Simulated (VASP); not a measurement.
# Cs (P6_3/mmc) in VASP: single point with PBE

Aim: the single point of Cs with PBE.

All numbers are computed with VASP 6.6.1; they aren't measurements. Logs are shortened: lines on timing, memory, paths and dates and some standing lists are left out, and cuts for length are marked.

## 1. The cell of the first run

The structure is hexagonal, space group P6_3/mmc (No. 194). Conventional cell: a = 4.399 Å, b = 4.399 Å, c = 7.219 Å, α = 90.00°, β = 90.00°, γ = 120.00°. Cs (site symmetry -6m2) has 12 Cs at 4.40 to 4.41 Å within 5.8 Å.

This isn't the form of Cs at room conditions, which is bcc.

## 2. Single point, PBE

File INCAR:

```
SYSTEM = Cs
ALGO = Normal
EDIFF = 1E-6
ENCUT = 520
GGA = PE
ISIF = 2
ISMEAR = -1
LASPH = .True.
LCHARG = .False.
LREAL = .False.
LWAVE = .False.
NBANDS = 16
NELM = 80
PREC = Accurate
SIGMA = 0.08
```

File KPOINTS:

```
k-points
0
Gamma
  10 10 6
  0 0 0
```

File POSCAR:

```
Cs
1.0
    4.3989679830      0.0000000000      0.0000000000
   -2.1994839915      3.8096180237      0.0000000000
    0.0000000000      0.0000000000      7.2193748033
Cs
2
Direct
    0.3333333333      0.6666666667      0.2500000000
    0.6666666667      0.3333333333      0.7500000000
```

Potentials or basis: VASP PAW PBE potentials, release 64 (Cs_sv).

Launch:

```console
> cat potpaw_PBE.64/Cs_sv/POTCAR > POTCAR
> mpirun -np 1 vasp_std > vasp.out
```

OUTCAR:

```text
SYSTEM = Cs
   EDIFF = 1E-6
   ENCUT = 520
   GGA = PE
   ISIF = 2
   ISMEAR = -1
   LASPH = .True.
   LREAL = .False.
   NELM = 80
   PREC = Accurate

 ion  position               nearest neighbor table
   1  0.333  0.667  0.250-
   2  0.667  0.333  0.750-

  LATTYP: Found a hexagonal cell.
 ALAT       =     4.3989679830
 C/A-ratio  =     1.6411519318

  Lattice vectors:

 A1 = (   4.3989679830,   0.0000000000,   0.0000000000)
 A2 = (  -2.1994839915,   3.8096180237,   0.0000000000)
 A3 = (   0.0000000000,   0.0000000000,   7.2193748033)

Analysis of symmetry for initial positions (statically):
=====================================================================
 Subroutine PRICEL returns:
 Original cell was already a primitive cell.

 Routine SETGRP: Setting up the symmetry group for a
 hexagonal supercell.

 Subroutine GETGRP returns: Found 24 space group operations
 (whereof 12 operations were pure point group operations)
 out of a pool of 24 trial point group operations.

The static configuration has the point symmetry D_3d.
 The point group associated with its full space group is D_6h.

Analysis of symmetry for dynamics (positions and initial velocities):
=====================================================================
 Subroutine PRICEL returns:
 Original cell was already a primitive cell.

 Routine SETGRP: Setting up the symmetry group for a
 hexagonal supercell.

 Subroutine GETGRP returns: Found 24 space group operations
 (whereof 12 operations were pure point group operations)
 out of a pool of 24 trial point group operations.

The dynamic configuration has the point symmetry D_3d.
 The point group associated with its full space group is D_6h.

 Subroutine INISYM returns: Found 24 space group operations
 (whereof 12 operations are pure point group operations),
 and found     1 'primitive' translations

----------------------------------------------------------------------------------------

                                     Primitive cell

  volume of cell :     120.9851

  direct lattice vectors                    reciprocal lattice vectors
     4.398967983  0.000000000  0.000000000     0.227326046  0.131246754  0.000000000
    -2.199483992  3.809618024  0.000000000     0.000000000  0.262493508  0.000000000
     0.000000000  0.000000000  7.219374803     0.000000000  0.000000000  0.138516150

  length of vectors
     4.398967983  4.398967983  7.219374803     0.262493508  0.262493508  0.138516150

  position of ions in fractional coordinates (direct lattice)
     0.333333333  0.666666667  0.250000000
     0.666666667  0.333333333  0.750000000

  ion indices of the primitive-cell ions
   primitive index   ion index
                 1           1
                 2           2

----------------------------------------------------------------------------------------

 KPOINTS: k-points

Automatic generation of k-mesh.
 Grid dimensions read from file:
 generate k-points for:   10   10    6

 Generating k-lattice:

  Cartesian coordinates                     Fractional coordinates (reciprocal lattice)
     0.022732605  0.013124675  0.000000000     0.100000000  0.000000000  0.000000000
     0.000000000  0.026249351  0.000000000     0.000000000  0.100000000  0.000000000
     0.000000000  0.000000000  0.023086025     0.000000000  0.000000000  0.166666667

  Length of vectors
     0.026249351  0.026249351  0.023086025

  Shift w.r.t. Gamma in fractional coordinates (k-lattice)
     0.000000000  0.000000000  0.000000000

 Subroutine IBZKPT returns following result:
 ===========================================

 Found     56 irreducible k-points:

 Following reciprocal coordinates:
            Coordinates               Weight
  0.000000  0.000000  0.000000      1.000000
  0.100000  0.000000  0.000000      6.000000
  0.200000  0.000000  0.000000      6.000000
  0.300000  0.000000  0.000000      6.000000
  0.400000 -0.000000  0.000000      6.000000
  0.500000  0.000000  0.000000      3.000000
[... 16 lines left out ...]
  0.300000  0.100000  0.166667     24.000000
  0.400000  0.100000  0.166667     24.000000
 [... further k-points ...]
   k-points           NKPTS =     56   k-points in BZ     NKDIM =     56   number of bands    NBANDS=     16
   number of dos      NEDOS =    301   number of ions     NIONS =      2
   total plane-waves  NPLWV =  69984
   dimension x,y,z NGX =    36 NGY =   36 NGZ =   54
   dimension x,y,z NGXF=    72 NGYF=   72 NGZF=  108
   ions per type =               2
   NGX,Y,Z   is equivalent  to a cutoff of  13.61, 13.61, 12.43 a.u.
   NGXF,Y,Z  is equivalent  to a cutoff of  27.21, 27.21, 24.87 a.u.
 SYSTEM =  Cs
   PREC   = accura    normal or accurate (medium, high low for compatibility)
   ISTART =      0    job   : 0-new  1-cont  2-samecut
   ICHARG =      2    charge: 1-file 2-atom 10-const
   ISPIN  =      1    spin polarized calculation?
   LNONCOLLINEAR =      F non collinear calculations
   LSORBIT =      F    spin-orbit coupling
   LASPH  =      T    aspherical Exc in radial PAW
   ENCUT  =  520.0 eV  38.22 Ry    6.18 a.u.   8.18  8.18 13.42*2*pi/ulx,y,z
   NELM   =     80;   NELMIN=  2; NELMDL= -5     # of ELM steps
   EDIFF  = 0.1E-05   stopping-criterion for ELM
   LREAL  =      F    real-space projection
   EDIFFG = 0.1E-04   stopping-criterion for IOM
   NSW    =      0    number of steps for IOM
   IBRION =     -1    ionic relax: 0-MD 1-quasi-New 2-CG
   NFREE  =      0    steps in history (QN), initial steepest desc. (CG)
   ISIF   =      2    stress and relaxation
   ISYM   =      2    0-nonsym 1-usesym 2-fastsym
   POTIM  = 0.5000    time-step for ionic-motion
   TEBEG  =    0.0;   TEEND  =   0.0 temperature during run
   PSTRESS=    0.0 pullay stress
   NELECT =      18.0000    total number of electrons
   NUPDOWN=      -1.0000    fix difference up-down
   EMIN   =  10.00;   EMAX   =-10.00  energy-range for DOS
   EFERMI =   0.00;   METHOD = LEGACY
   ISMEAR =    -1;   SIGMA  =   0.08  broadening in eV -4-tet -1-fermi 0-gaus
   EFERMI_NEDOS =   21; number of points for ismear=-14 and -15
   IALGO  =     38    algorithm
   IMIX   =      4    mixing-type and parameters
     AMIX     =   0.40;   BMIX     =  1.00
     AMIX_MAG =   1.60;   BMIX_MAG =  1.00
  volume/ion in A,a.u.               =      60.49       408.22
  Fermi-wavevector in a.u.,A,eV,Ry     =   0.867471  1.639283 10.238469  0.752506
  Thomas-Fermi vector in A             =   1.986010
   LORBIT       =      0    0 simple, 1 ext, 2 COOP (PROOUT), +10 PAW based schemes
   GGA     = PE    functional components
   LHFCALC =     F    Hartree Fock is set to
   AEXX    =    0.0000 exact exchange contribution
   IVDW    =     0    specifies the selected vdW correction
   LEPSILON=     F    determine dielectric tensor
   LRPA    =     F    only Hartree local field effects (RPA)
 non-spin polarized calculation
  energy-cutoff  :      520.00
  volume of cell :      120.99
 maximum number of plane-waves:      3297
 NGX is ok and might be reduce to    36

 number of electron      17.9999998 magnetization

 Free energy of the ion-electron system (eV)
  ---------------------------------------------------
  ext. energy  EPLUGINS =         0.00000000
  ---------------------------------------------------
  free energy    TOTEN  =        -0.94836993 eV

  energy without entropy =       -0.88731368  energy(sigma->0) =       -0.91784181

 E-fermi :   2.6599     XC(G=0):  -7.3395

 val. band max:        2.6523039990   @ k =   0.2000   0.0000   0.3333
 cond. band min:       2.6690308626   @ k =   0.4000  -0.0000   0.3333
 fundamental gap:      0.0167268636
 Fermi energy:         2.6599437041

 k-point     1 :       0.0000    0.0000    0.0000
  band No.  band energies     occupation
      1     -21.1147      2.00000
      2     -21.0144      2.00000
      3      -8.4546      2.00000
      4      -7.6137      2.00000
      5      -7.6137      2.00000
      6      -7.5005      2.00000
[... 8 lines left out ...]
     15       5.8792      0.00000
     16       5.8792      0.00000

 k-point     2 :       0.1000    0.0000    0.0000
  band No.  band energies     occupation
      1     -21.1061      2.00000
      2     -21.0100      2.00000
      3      -8.4247      2.00000
      4      -7.6918      2.00000
      5      -7.6371      2.00000
      6      -7.5805      2.00000
[... 8 lines left out ...]
     15       5.6674      0.00000
     16       6.0591      0.00000

 k-point     3 :       0.2000    0.0000    0.0000
  band No.  band energies     occupation
      1     -21.0828      2.00000
      2     -20.9990      2.00000
      3      -8.3406      2.00000
      4      -7.8926      2.00000
      5      -7.7779      2.00000
      6      -7.6946      2.00000
[... 8 lines left out ...]
     15       5.8498      0.00000
     16       6.0300      0.00000

 k-point     4 :       0.3000    0.0000    0.0000
  band No.  band energies     occupation
      1     -21.0521      2.00000
      2     -20.9871      2.00000
      3      -8.2188      2.00000
      4      -8.1313      2.00000
      5      -7.9972      2.00000
      6      -7.7608      2.00000
[... 8 lines left out ...]
     15       5.4806      0.00000
     16       6.7706      0.00000

 k-point     5 :       0.4000   -0.0000    0.0000
  band No.  band energies     occupation
      1     -21.0243      2.00000
      2     -20.9801      2.00000
      3      -8.3152      2.00000
      4      -8.1608      2.00000
      5      -8.0906      2.00000
      6      -7.8115      2.00000
[... 8 lines left out ...]
     15       5.3810      0.00000
     16       7.6862      0.00000

 k-point     6 :       0.5000    0.0000    0.0000
  band No.  band energies     occupation
      1     -21.0118      2.00000
      2     -20.9792      2.00000
      3      -8.3832      2.00000
      4      -8.2208      2.00000
      5      -8.0234      2.00000
      6      -7.8303      2.00000
[... 8 lines left out ...]
     15       5.5709      0.00000
     16       8.4356      0.00000

 k-point     7 :       0.1000    0.1000    0.0000
  band No.  band energies     occupation
      1     -21.0901      2.00000
      2     -21.0023      2.00000
      3      -8.3676      2.00000
      4      -7.8100      2.00000
      5      -7.7596      2.00000
      6      -7.6452      2.00000
[... 8 lines left out ...]
     15       5.8602      0.00000
     16       5.8773      0.00000

 k-point     8 :       0.2000    0.1000    0.0000
  band No.  band energies     occupation
      1     -21.0631      2.00000
      2     -20.9909      2.00000
      3      -8.2641      2.00000
      4      -8.0144      2.00000
      5      -7.9415      2.00000
      6      -7.7311      2.00000
[... 8 lines left out ...]
     15       5.7479      0.00000
     16       6.2899      0.00000

 k-point     9 :       0.3000    0.1000    0.0000
  band No.  band energies     occupation
      1     -21.0334      2.00000
      2     -20.9818      2.00000
      3      -8.2225      2.00000
      4      -8.1361      2.00000
      5      -8.0964      2.00000
      6      -7.8178      2.00000
[... 8 lines left out ...]
     15       5.3755      0.00000
     16       6.9621      0.00000
[... 172 lines left out ...]
 k-point    19 :       0.4000   -0.0000    0.1667
  band No.  band energies     occupation
      1     -21.0213      2.00000
      2     -20.9831      2.00000
      3      -8.3499      2.00000
      4      -8.2083      2.00000
      5      -8.0082      2.00000
      6      -7.7983      2.00000
[... 8 lines left out ...]
     15       5.3661      0.00000
     16       7.5358      0.00000

 k-point    20 :       0.5000    0.0000    0.1667
  band No.  band energies     occupation
      1     -21.0097      2.00000
      2     -20.9814      2.00000
      3      -8.4085      2.00000
      4      -8.2635      2.00000
      5      -7.9631      2.00000
      6      -7.8168      2.00000
[... 8 lines left out ...]
     15       5.3707      0.00000
     16       8.0874      0.00000

 k-point    21 :       0.1000    0.1000    0.1667
  band No.  band energies     occupation
      1     -21.0843      2.00000
      2     -21.0083      2.00000
      3      -8.3266      2.00000
      4      -7.7937      2.00000
      5      -7.7833      2.00000
      6      -7.6594      2.00000
[... 8 lines left out ...]
     15       5.7011      0.00000
     16       6.0560      0.00000

 k-point    22 :       0.2000    0.1000    0.1667
  band No.  band energies     occupation
      1     -21.0583      2.00000
      2     -20.9958      2.00000
      3      -8.2565      2.00000
      4      -8.0008      2.00000
      5      -7.9400      2.00000
      6      -7.7359      2.00000
[... 8 lines left out ...]
     15       5.6362      0.00000
     16       6.3266      0.00000

 k-point    23 :       0.3000    0.1000    0.1667
  band No.  band energies     occupation
      1     -21.0300      2.00000
      2     -20.9853      2.00000
      3      -8.2754      2.00000
      4      -8.1553      2.00000
      5      -8.0178      2.00000
      6      -7.8119      2.00000
[... 8 lines left out ...]
     15       5.3293      0.00000
     16       6.8700      0.00000

 k-point    24 :       0.4000    0.1000    0.1667
  band No.  band energies     occupation
      1     -21.0098      2.00000
      2     -20.9813      2.00000
      3      -8.3710      2.00000
      4      -8.2334      2.00000
      5      -7.9737      2.00000
      6      -7.8468      2.00000
[... 8 lines left out ...]
     15       5.5700      0.00000
     16       7.5782      0.00000

 [... further k-points ...]

------------------------ aborting loop because EDIFF is reached ----------------------------------------

  FORCE on cell =-STRESS in cart. coord.  units (eV):
  Direction    XX          YY          ZZ          XY          YZ          ZX
  --------------------------------------------------------------------------------------
  -------------------------------------------------------------------------------------
  Total        2.4790134      2.4790134      2.4919244     -0.0000000      0.0000000      0.0000000
  in kB       32.8289987     32.8289987     32.9999762     -0.0000000      0.0000000      0.0000000
  external PRESSURE =      32.8859912 kB  Pullay stress =       0.0000000 kB

 VOLUME and BASIS-vectors are now :
 -----------------------------------------------------------------------------
  energy-cutoff  :      520.00
  volume of cell :      120.99
      direct lattice vectors                 reciprocal lattice vectors
     4.398967983  0.000000000  0.000000000     0.227326046  0.131246754  0.000000000
    -2.199483992  3.809618024  0.000000000     0.000000000  0.262493508  0.000000000
     0.000000000  0.000000000  7.219374803     0.000000000  0.000000000  0.138516150

 POSITION                                       TOTAL-FORCE (eV/Angst)
 -----------------------------------------------------------------------------------
     -0.00000      2.53975      1.80484        -0.000000     -0.000000     -0.000000
      2.19948      1.26987      5.41453         0.000000      0.000000      0.000000
 -----------------------------------------------------------------------------------
    total drift:                               -0.000000      0.000000     -0.000000

  FREE ENERGIE OF THE ION-ELECTRON SYSTEM (eV)
  ---------------------------------------------------
  free  energy   TOTEN  =        -0.9483699327 eV

  energy  without entropy=       -0.8873136792  energy(sigma->0) =       -0.91784181
```

It took 27 s on 1 thread of Intel Xeon 6975P-C (Granite Rapids), shared host; peak memory 0.28 GiB.

Results:

```
Free energy            : -0.9484 eV
Pressure               : 3.3 GPa
Band gap on the k mesh : zero (bands 9 and 10 overlap by 1.57 eV)
```

Caveat: the cell stands under pressure; spin-orbit coupling is left out, which moves the levels of the heavy elements.
